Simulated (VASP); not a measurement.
Here is a VASP 6.6.1 calculation.

Contents of INCAR:

```
PREC     = Accurate       # precision mode
ENCUT    = 520            # plane-wave cutoff, eV
EDIFF    = 1E-6           # SCF threshold, eV
ISMEAR   = -1             # smearing method
SIGMA    = 0.05           # smearing width, eV
LREAL    = False          # projectors in reciprocal space
LASPH    = True           # aspherical terms in the spheres
NELM     = 150            # most SCF steps
ALGO     = Normal         # electronic algorithm
ISIF     = 2              # what is computed and relaxed
LWAVE    = False          # write WAVECAR
LCHARG   = False          # write CHGCAR
ISPIN    = 2              # spin polarisation
MAGMOM   = 1              # initial moments
LORBIT   = 11             # projections on sites
LMAXMIX  = 6              # l up to which the mixer works
GGA      = PE             # functional
NBANDS   = 22             # bands
```

File KPOINTS:

```
Automatic mesh
0
Gamma
  8 8 8
```

File POSCAR:

```
Yb
1.0
    0.0000000000      2.7791975606      2.7791975606
    2.7791975606      0.0000000000      2.7791975606
    2.7791975606      2.7791975606      0.0000000000
Yb
1
Direct
    0.0000000000      0.0000000000      0.0000000000
```

Potentials or basis: VASP PAW PBE potentials, release 64 (Yb).

Command:

```sh
$ cat potpaw_PBE.64/Yb/POTCAR > POTCAR
$ mpirun -np 1 vasp_std > vasp.out
```

(1) Estimate the net moment.

(2) What does it give for the band gap on the k mesh?

(3) What does it give for the pressure?

Answers

(1) 0.00 μB per cell.

(2) zero (filled and empty bands overlap).

(3) -1.1 GPa.

Caveat: spin-orbit coupling is left out, which moves the levels of the heavy elements.

Run time: the PBE single point behind this took 10 min of wall time on one MPI rank of Intel Xeon Platinum 8259CL (Skylake/Cascade Lake). The host was shared, so the time is rough.
